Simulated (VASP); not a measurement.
A run of VASP 6.6.1 is set up as follows.

INCAR

```
SYSTEM = AlN
PREC = Accurate
ENCUT = 520
EDIFF = 1E-6
ISMEAR = 0
SIGMA = 0.05
LREAL = .FALSE.
LASPH = .TRUE.
NELM = 120
ALGO = Normal
ISIF = 2
LWAVE = .FALSE.
LCHARG = .FALSE.
LDIPOL = .TRUE.
IDIPOL = 3
DIPOL = 0.5 0.5 0.372
GGA = PE
IVDW = 12
NBANDS = 16
GGA_COMPAT = .FALSE.
NELMDL = -8
```

KPOINTS

```
regular mesh
0
G
  9 9 1
  0 0 0
```

POSCAR

```
AlN
1.0
    3.1210850460      0.0000000000      0.0000000000
   -1.5605425230      2.7029389372      0.0000000000
    0.0000000000      0.0000000000     17.5000000000
Al N
2 2
Direct
    0.3333333333      0.6666666667      0.2571428571
    0.3333333333      0.6666666667      0.4868571429
    0.6666666667      0.3333333333      0.2571428571
    0.6666666667      0.3333333333      0.4868571429
```

Potentials or basis: VASP PAW PBE potentials, release 64 (Al, N).

Run with:

```console
$ cat potpaw_PBE.64/Al/POTCAR potpaw_PBE.64/N/POTCAR > POTCAR
$ mpirun -np 1 vasp_std > vasp.out
```

Question: Predict the band gap on the k mesh.

Answer: 2.35 eV (least direct gap 3.21 eV).

Question: Estimate the largest force.

Answer: 0.046 eV/Å.

Forces in eV/Å, atoms in the order of the input:
```
Al   0.000  0.000  0.046
Al   0.000  0.000 -0.046
N    0.000  0.000 -0.028
N    0.000  0.000  0.028
```

The PBE+D3(BJ) single point behind this (4 atoms in its input) took 54 s on one MPI rank of Intel Xeon 8481C. The host was shared, so the time is rough.
